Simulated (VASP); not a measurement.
Write the native input for VASP 6.6.1 that does the following.

| Item | Value |
| --- | --- |
| Task | single point |
| Functional | PBE |
| Potentials or basis | VASP PAW PBE potentials, release 64 (Zr_sv, B) |
| Cutoff | 500 eV |
| k mesh | 6 × 6 × 6 |
| Occupations | gaussian, width 0.1 eV |
| Spin | collinear spin |
| Starting moments | [1.0, 1.0, 0.0] μB |
| Dipole correction | no |
| Further INCAR settings | ALGO = Normal; EDIFF = 1e-06; NBANDS = 24 |

The structure of Zr2B lies in POSCAR:

```
Zr2B
1.0
    4.5212511242      0.0000000000      0.0000000000
   -2.2606255621      3.9155183305      0.0000000000
    0.0000000000      0.0000000000      2.8311626445
Zr B
2 1
Direct
    0.3333333333      0.6666666667      0.5000000000
    0.6666666667      0.3333333333      0.5000000000
    0.0000000000      0.0000000000      0.0000000000
```

The cell was generated, and may not be a known phase.

These files were run (other wordings do the same):

INCAR

```
SYSTEM = Zr2B
PREC = Accurate
ENCUT = 500
EDIFF = 1E-6
ISMEAR = 0
SIGMA = 0.1
LREAL = .FALSE.
LASPH = .TRUE.
NELM = 200
ALGO = Normal
ISIF = 2
LWAVE = .FALSE.
LCHARG = .TRUE.
ISPIN = 2
MAGMOM = 1 1 0
LORBIT = 11
LMAXMIX = 4
GGA = PE
LELF = .TRUE.
LVHAR = .TRUE.
NBANDS = 24
GGA_COMPAT = .FALSE.
```

KPOINTS

```
Automatic mesh
0
G
  6 6 6
  0 0 0
```

Potentials or basis: VASP PAW PBE potentials, release 64 (Zr_sv, B).

Run with:

```sh
$ cat potpaw_PBE.64/Zr_sv/POTCAR potpaw_PBE.64/B/POTCAR > POTCAR
$ mpirun -np 1 vasp_std > vasp.out
```

Results of the run:

```yaml
Pressure: 0.2 GPa
Net_moment: 0.00 μB per cell
Valence_electrons_inside_the_program's_atomic_spheres: Zr 10.18; B 1.43
```

Caveat: the k points lie up to 0.37 Å⁻¹ apart.

Run time: 75 s on 1 thread of Intel(R) Xeon(R) Processor (Emerald Rapids), on a shared host, peak memory 0.22 GiB.
